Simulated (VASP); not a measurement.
# H2RuCl in VASP: notebook, part 2 of 2

VASP 6.6.1. Earlier steps stand in the parts before.

### 3 Single point, PBE

Input file INCAR:

```
PREC = Accurate
ENCUT = 520
EDIFF = 1E-6
ISMEAR = 0
SIGMA = 0.1
LREAL = F
LASPH = T
NELM = 80
ALGO = Normal
ISIF = 2
LWAVE = F
LCHARG = F
GGA = PE
NBANDS = 33
```

Input file KPOINTS:

```
regular mesh
0
Gamma
  8 8 12
```

Input file POSCAR:

```
H2RuCl
1.0
    5.6053049235      0.0000000000      0.0000000000
    0.0000000000      4.5745439284      0.0000000000
    0.0000000000      0.0000000000      3.3126336114
H Ru Cl
4 2 2
Direct
    0.9201764052      0.0000000000      0.2695048676
    0.4201764052      0.0000000000      0.7304951324
    0.0798235948      0.0000000000      0.7304951324
    0.5798235948      0.0000000000      0.2695048676
    0.2500000000      0.0000000000      0.1696009756
    0.7500000000      0.0000000000      0.8303990244
    0.2500000000      0.5000000000      0.2916144057
    0.7500000000      0.5000000000      0.7083855943
```

Potentials or basis: VASP PAW PBE potentials, release 64 (H, Ru_pv, Cl).

Started as:

```console
cat potpaw_PBE.64/H/POTCAR potpaw_PBE.64/Ru_pv/POTCAR potpaw_PBE.64/Cl/POTCAR > POTCAR
mpirun -np 1 vasp_std > vasp.out
```

OUTCAR:

```text
PREC = Accurate
   ENCUT = 520
   EDIFF = 1E-6
   ISMEAR = 0
   LREAL = F
   LASPH = T
   NELM = 80
   ISIF = 2
   GGA = PE

 ion  position               nearest neighbor table
   1  0.920  0.000  0.270-   6 1.74   5 1.88   6 2.09
   2  0.420  0.000  0.730-   5 1.74   6 1.88   5 2.09
   3  0.080  0.000  0.730-   5 1.74   6 1.88   5 2.09
   4  0.580  0.000  0.270-   6 1.74   5 1.88   6 2.09
   5  0.250  0.000  0.170-   2 1.74   3 1.74   1 1.88   4 1.88   2 2.09   3 2.09   7 2.32   7 2.32
                             6 3.02   6 3.02
   6  0.750  0.000  0.830-   1 1.74   4 1.74   3 1.88   2 1.88   1 2.09   4 2.09   8 2.32   8 2.32
                             5 3.02   5 3.02
   7  0.250  0.500  0.292-   5 2.32   5 2.32
   8  0.750  0.500  0.708-   6 2.32   6 2.32

  LATTYP: Found a simple orthorhombic cell.
 ALAT       =     3.3126336114
 B/A-ratio  =     1.3809386926
 C/A-ratio  =     1.6920992724

  Lattice vectors:

 A1 = (   0.0000000000,   0.0000000000,  -3.3126336114)
 A2 = (   0.0000000000,   4.5745439284,   0.0000000000)
 A3 = (   5.6053049235,   0.0000000000,   0.0000000000)

Analysis of symmetry for initial positions (statically):
[... 196 lines left out ...]
  band No.  band energies     occupation
      1     -36.9305      2.00000
      2     -36.8760      2.00000
      3     -36.8579      2.00000
      4     -36.7401      2.00000
      5     -36.6811      2.00000
      6     -36.6639      2.00000
[... 853 lines left out ...]
     32      15.6767      0.00000
     33      15.8452      0.00000

 [... further k-points ...]

------------------------ aborting loop because EDIFF is reached ----------------------------------------

  FORCE on cell =-STRESS in cart. coord.  units (eV):
  Direction    XX          YY          ZZ          XY          YZ          ZX
  --------------------------------------------------------------------------------------
  -------------------------------------------------------------------------------------
  Total       -0.0841193     -0.0986045     -0.0715600      0.0000000      0.0000000      0.0000000
  in kB       -1.5866662     -1.8598888     -1.3497724      0.0000000      0.0000000      0.0000000
  external PRESSURE =      -1.5987758 kB  Pullay stress =       0.0000000 kB

 VOLUME and BASIS-vectors are now :
 -----------------------------------------------------------------------------
  energy-cutoff  :      520.00
  volume of cell :       84.94
      direct lattice vectors                 reciprocal lattice vectors
     5.605304924  0.000000000  0.000000000     0.178402427  0.000000000  0.000000000
     0.000000000  4.574543928  0.000000000     0.000000000  0.218601027  0.000000000
     0.000000000  0.000000000  3.312633611     0.000000000  0.000000000  0.301874616

 POSITION                                       TOTAL-FORCE (eV/Angst)
 -----------------------------------------------------------------------------------
      5.15787      0.00000      0.89277         0.004103     -0.000000      0.006927
      2.35522      0.00000      2.41986         0.004103     -0.000000     -0.006927
      0.44744      0.00000      2.41986        -0.004103     -0.000000     -0.006927
      3.25009      0.00000      0.89277        -0.004103     -0.000000      0.006927
      1.40133      0.00000      0.56183         0.000000     -0.000000      0.012629
      4.20398      0.00000      2.75081        -0.000000     -0.000000     -0.012629
      1.40133      2.28727      0.96601         0.000000     -0.000000     -0.002794
      4.20398      2.28727      2.34662         0.000000      0.000000      0.002794
 -----------------------------------------------------------------------------------
    total drift:                                0.000000     -0.000000     -0.000000

  FREE ENERGIE OF THE ION-ELECTRON SYSTEM (eV)
  ---------------------------------------------------
  free  energy   TOTEN  =       -34.7246177067 eV

  energy  without entropy=      -34.7014592426  energy(sigma->0) =      -34.71303847
```

OSZICAR:

```text
N       E                     dE             d eps       ncg     rms          rms(c)
DAV:   1     0.412323310219E+03    0.41232E+03   -0.25616E+04 12046   0.136E+03
DAV:   2    -0.157673614199E+02   -0.42809E+03   -0.40872E+03 12948   0.377E+02
DAV:   3    -0.364152632888E+02   -0.20648E+02   -0.20265E+02 14005   0.808E+01
DAV:   4    -0.367161313737E+02   -0.30087E+00   -0.30058E+00 13807   0.986E+00
DAV:   5    -0.367233660402E+02   -0.72347E-02   -0.72340E-02 15286   0.147E+00    0.235E+01
DAV:   6    -0.350813113684E+02    0.16421E+01   -0.88588E+00 12753   0.207E+01    0.844E+00
DAV:   7    -0.348159345234E+02    0.26538E+00   -0.36249E+00 13515   0.120E+01    0.668E+00
DAV:   8    -0.347260973364E+02    0.89837E-01   -0.32631E-01 13166   0.402E+00    0.156E+00
DAV:   9    -0.347253739328E+02    0.72340E-03   -0.60631E-02 13589   0.124E+00    0.393E-01
DAV:  10    -0.347247751341E+02    0.59880E-03   -0.46105E-03 13786   0.414E-01    0.252E-01
DAV:  11    -0.347246109180E+02    0.16422E-03   -0.14002E-03 13415   0.183E-01    0.573E-02
DAV:  12    -0.347246180475E+02   -0.71295E-05   -0.11215E-04 14383   0.604E-02    0.356E-02
DAV:  13    -0.347246168027E+02    0.12449E-05   -0.16503E-05 14048   0.254E-02    0.155E-02
DAV:  14    -0.347246177067E+02   -0.90408E-06   -0.69032E-06 13118   0.109E-02
   1 F= -.34724618E+02 E0= -.34713038E+02  d E =-.231585E-01
```

stdout:

```text
POSCAR found type information on POSCAR H RuCl
 POSCAR found :  3 types and       8 ions
 scaLAPACK will be used
 LDA part: xc-table for (Slater+PW92), standard interpolation
 POSCAR, INCAR and KPOINTS ok, starting setup
 FFT: planning ... GRIDC
 FFT: planning ... GRID_SOFT
 FFT: planning ... GRID
 WAVECAR not read
 entering main loop
```

Run time: 5.1 min. Hardware: 1 thread of Intel Xeon 6975P-C (Granite Rapids), shared host; peak memory 0.5 GiB.

Results:

```
Free energy            : -34.7246 eV
Pressure               : -0.2 GPa
Largest force          : 0.013 eV/Å
Band gap on the k mesh : zero (bands 23 and 24 overlap by 1.26 eV)
```

Forces on the atoms (eV/Å):
```
H    0.004  0.000  0.007
H    0.004  0.000 -0.007
H   -0.004  0.000 -0.007
H   -0.004  0.000  0.007
Ru   0.000  0.000  0.013
Ru   0.000  0.000 -0.013
Cl   0.000  0.000 -0.003
Cl   0.000  0.000  0.003
```

Levels at points of the mesh, in eV from the Fermi level:
```
           k point  band 19  band 20  band 21  band 22  band 23  band 24  band 25  band 26  band 27  band 28
(0.00, 0.00, 0.00)    -2.10    -1.79    -1.45    -0.77    -0.70    -0.36     0.20     0.78     4.25     4.41
(0.50, 0.00, 0.00)    -1.79    -1.79    -0.88    -0.88    -0.41    -0.41     0.72     0.72     4.47     4.47
(0.00, 0.50, 0.00)    -2.04    -1.91    -0.63    -0.12     0.01     0.82     1.40     4.26     4.68     4.82
(0.50, 0.50, 0.00)    -1.00    -1.00    -0.03    -0.03     0.06     0.06     3.68     3.68     4.60     4.60
(0.00, 0.00, 0.50)    -1.98    -1.51    -1.04    -0.92    -0.09    -0.05     0.74     1.04     3.37     5.26
(0.50, 0.00, 0.50)    -1.97    -1.97    -0.71    -0.71    -0.13    -0.13     0.27     0.27     3.75     3.75
(0.00, 0.50, 0.50)    -0.57    -0.36     0.08     0.10     0.20     0.21     1.30     2.58     2.89     5.55
(0.50, 0.50, 0.50)    -0.65    -0.65    -0.14    -0.14     0.28     0.28     0.88     0.88     5.96     5.96
```
